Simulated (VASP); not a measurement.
A run of VASP 6.6.1 is set up as follows.

INCAR

```
SYSTEM = CaB6
PREC     = Accurate       ! precision mode
ENCUT    = 500            ! plane-wave cutoff, eV
EDIFF    = 1E-6           ! SCF threshold, eV
ISMEAR   = -1             ! smearing method
SIGMA    = 0.1            ! smearing width, eV
LREAL    = .FALSE.        ! projectors in reciprocal space
LASPH    = .TRUE.         ! aspherical terms in the spheres
NELM     = 120            ! most SCF steps
ALGO     = Normal         ! electronic algorithm
ISIF     = 2              ! what is computed and relaxed
LWAVE    = .FALSE.        ! write WAVECAR
LCHARG   = .TRUE.         ! write CHGCAR
GGA      = PE             ! functional
LELF     = .TRUE.         ! ELF
LVHAR    = .TRUE.       
NBANDS   = 23             ! bands
GGA_COMPAT= .FALSE.
```

Contents of KPOINTS:

```
regular mesh
0
G
  8 8 8
  0 0 0
```

POSCAR

```
CaB6
1.0
    4.0679500000      0.0000000000      0.0000000000
    0.0000000000      4.0679500000      0.0000000000
    0.0000000000      0.0000000000      4.0679500000
Ca B
1 6
Direct
    0.5000000000      0.5000000000      0.5000000000
    0.2930000000      0.0000000000      0.0000000000
    0.0000000000      0.2930000000      0.0000000000
    0.7070000000      0.0000000000      0.0000000000
    0.0000000000      0.7070000000      0.0000000000
    0.0000000000      0.0000000000      0.2930000000
    0.0000000000      0.0000000000      0.7070000000
```

Potentials or basis: VASP PAW PBE potentials, release 64 (Ca_sv, B).

The run is started by

```bash
$ cat potpaw_PBE.64/Ca_sv/POTCAR potpaw_PBE.64/B/POTCAR > POTCAR
$ mpirun -np 1 vasp_std > vasp.out
```

(1) What does it give for the band gap on the k mesh?

(2) Predict the largest force.

(3) What does it give for the pressure?

Answers

(1) 0.12 eV.

(2) 1.921 eV/Å.

(3) 12.3 GPa.

Caveat: the cell stands under pressure; forces of over 1 eV/Å act on the atoms, so gaps and moduli don't describe the material at rest.

Time and hardware: the PBE single point behind this (7 atoms in its input) took 73 s (wall time) on one MPI rank of Intel Xeon 8259CL. The host was shared, so the time is rough.
